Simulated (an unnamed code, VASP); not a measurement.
## One calculation of CrSeS, two programs

INCAR

```
PREC     = Accurate       # precision mode
ENCUT    = 400            # plane-wave cutoff, eV
EDIFF    = 1E-6           # SCF threshold, eV
ISMEAR   = -1             # smearing method
SIGMA    = 0.02           # smearing width, eV
LREAL    = False          # projectors in reciprocal space
LASPH    = True           # aspherical terms in the spheres
NELM     = 200            # most SCF steps
ALGO     = Normal         # electronic algorithm
ISIF     = 2              # what is computed and relaxed
LWAVE    = False          # write WAVECAR
LCHARG   = False          # write CHGCAR
LNONCOLLINEAR= True           # non-collinear magnetism
MAGMOM   = 0 0 0 0 0 0 0 0 0 # initial moments
LORBIT   = 11             # projections on sites
LSORBIT  = True           # spin-orbit coupling
GGA_COMPAT= False        
LORBMOM  = True         
LMAXMIX  = 4              # l up to which the mixer works
LDIPOL   = True         
IDIPOL   = 3            
DIPOL    = 0.5 0.5 0.297
GGA      = PE             # functional
NBANDS   = 37             # bands
NELMDL   = -8
```

Contents of KPOINTS:

```
Automatic mesh
0
Gamma
  12 12 1
```

POSCAR

```
CrSeS
1.0
    3.1245472748      0.0000000000      0.0000000000
   -1.5622736374      2.7059373153      0.0000000000
    0.0000000000      0.0000000000     30.2576682784
Cr S Se
1 1 1
Direct
    0.3333333333      0.6666666667      0.2994059186
    0.6666666667      0.3333333333      0.3461663648
    0.6666666667      0.3333333333      0.2467634959
```

Input for the unnamed code:

```yaml
crystal:
  lattice:
    - [3.1245472748, 0.0, 0.0]
    - [-1.5622736374, 2.7059373153, 0.0]
    - [0.0, 0.0, 30.2576682784]
  atoms:
    - { symbol: Cr, position: [0.3333333333, 0.6666666667, 0.2994059186] }
    - { symbol: S, position: [0.6666666667, 0.3333333333, 0.3461663648] }
    - { symbol: Se, position: [0.6666666667, 0.3333333333, 0.2467634959] }
  periodic: [true, true, false]
kpoints:
  mp_grid: { grid: [12, 12, 1] }
  band_path:
    path: [[0.0, 0.0, 0.0], [0.5, 0.0, 0.0], [0.3333333333, 0.3333333333, 0.0]]
    npoints: 1
hamiltonian:
  xc: pbe
scf:
  occupations: { method: fermi_dirac, width: 0.02 }
  n_extra_bands: 8
magnetization:
  noncollinear: true
  spin_orbit: true
output:
  forces: true
  stress: true
  eigenvalues: true
```

Alike in both runs: task single point; functional PBE; k mesh 12 × 12 × 1; occupations fermi-dirac, width 0.02 eV; non-collinear spin, spin-orbit coupling.

|  | VASP | unnamed code |
| --- | --- | --- |
| version | VASP 6.6.1 | unnamed code |
| potentials or method | VASP PAW PBE potentials, release 64 (Cr_pv, S, Se) | plane waves, PAW |
| plane-wave cutoff (eV) | 400 | 420 |
| valence electrons in the cell | 24 | 36 |

VASP gave:

| Quantity | Value |
| --- | --- |
| rms of the force components (eV/Å) | 0.141 |

Problem. Estimate the unnamed code's values.

Solution. rms of the force components (eV/Å): 0.138.

Atom by atom the forces differ by 0.015 eV/Å (rms over components). VASP's potentials hold 24 valence electrons a cell and the unnamed code's 36, so a difference there can come from the potentials and not from the codes.

Cost of the runs:

- unnamed code: 24 s of wall time on 4 threads of an Arm Neoverse V2, started by `dft run input.yaml --threads 4 --pin off --max-ram 5529MiB --backend cpu --events-out ev --progress --plain --runs-dir out`.

Each run was timed once on a host shared with other jobs, which can slow it. A time includes anything else that the run computed. The unnamed code was a development build.
